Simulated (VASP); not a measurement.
**LiNbO3: single point with LDA**

The system is LiNbO3.

```
Li Nb O
1.0
     2.67473   -4.21065   -0.09386
     2.67473    4.21065   -0.09386
    -0.92158    0.00000    8.98805
Li Nb O
4 4 12
Direct
  0.63001 0.36999 0.75000
  0.74524 0.25476 0.25000
  0.25476 0.74524 0.75000
  0.36999 0.63001 0.25000
  0.82528 0.68018 0.49576
  0.31982 0.17472 0.00424
  0.17472 0.31982 0.50424
  0.68018 0.82528 0.99576
  0.18389 0.01114 0.61124
  0.98886 0.81611 0.88876
  0.64272 0.52061 0.12399
  0.47939 0.35728 0.37601
  0.07018 0.57027 0.37048
  0.92982 0.42973 0.62952
  0.57027 0.07018 0.87048
  0.42973 0.92982 0.12952
  0.01114 0.18389 0.11124
  0.81611 0.98886 0.38876
  0.52061 0.64272 0.62399
  0.35728 0.47939 0.87601
```

```
Program                : VASP 6.6.1
Task                   : single point
Functional             : LDA
Potentials or basis    : VASP PAW LDA potentials, release 64 (Li_sv, Nb_sv, O)
Cutoff                 : 520 eV
k mesh                 : 6 × 6 × 4
Occupations            : gaussian, width 0.02 eV
Spin                   : no spin polarisation
Dipole correction      : no
Further INCAR settings : LREAL = Auto; ALGO = Normal; EDIFF = 1e-07; NBANDS = 84
```

```
Largest force          : 0.047 eV/Å
Band gap on the k mesh : 3.60 eV (least direct gap 3.74 eV)
```

Forces in eV/Å, atoms in the order of the input:
```
Li   0.000  0.001  0.000
Li   0.000  0.001  0.000
Li   0.000 -0.001  0.000
Li   0.000 -0.001  0.000
Nb   0.004 -0.014  0.010
Nb  -0.004 -0.014 -0.010
Nb  -0.004  0.014 -0.010
Nb   0.004  0.014  0.010
O   -0.005 -0.035  0.031
O    0.005 -0.035 -0.031
O    0.016 -0.019  0.028
O   -0.016 -0.019 -0.028
O    0.020 -0.001 -0.008
O   -0.020  0.001  0.008
O    0.020  0.001 -0.008
O   -0.020 -0.001  0.008
O   -0.005  0.035  0.031
O    0.005  0.035 -0.031
O    0.016  0.019  0.028
O   -0.016  0.019 -0.028
```

Levels at points of the mesh, in eV from the valence-band top:
| k point | band 65 | band 66 | band 67 | band 68 | band 69 | band 70 | band 71 | band 72 |
| --- | --- | --- | --- | --- | --- | --- | --- | --- |
| (0.00, 0.00, 0.00) | -0.34 | -0.22 | -0.18 | -0.10 | 4.10 | 4.10 | 4.24 | 4.33 |
| (0.50, 0.00, 0.00) | -0.40 | -0.39 | -0.28 | -0.17 | 3.67 | 3.71 | 3.84 | 3.91 |
| (0.50, 0.50, 0.00) | -0.45 | -0.43 | -0.27 | -0.26 | 3.64 | 3.86 | 4.06 | 4.08 |
| (0.00, 0.00, 0.50) | -0.27 | -0.27 | -0.20 | -0.20 | 4.08 | 4.08 | 4.31 | 4.31 |
| (0.50, 0.00, 0.50) | -0.42 | -0.35 | -0.22 | -0.14 | 3.60 | 3.80 | 3.91 | 3.92 |
| (0.50, 0.50, 0.50) | -0.38 | -0.38 | -0.24 | -0.24 | 3.77 | 3.77 | 4.06 | 4.06 |

Run time: 36 min on 1 thread of Intel(R) Xeon(R) Platinum 8488C (Sapphire Rapids), with other jobs on the host, peak memory 0.59 GiB.

 A k mesh can miss the band edges.
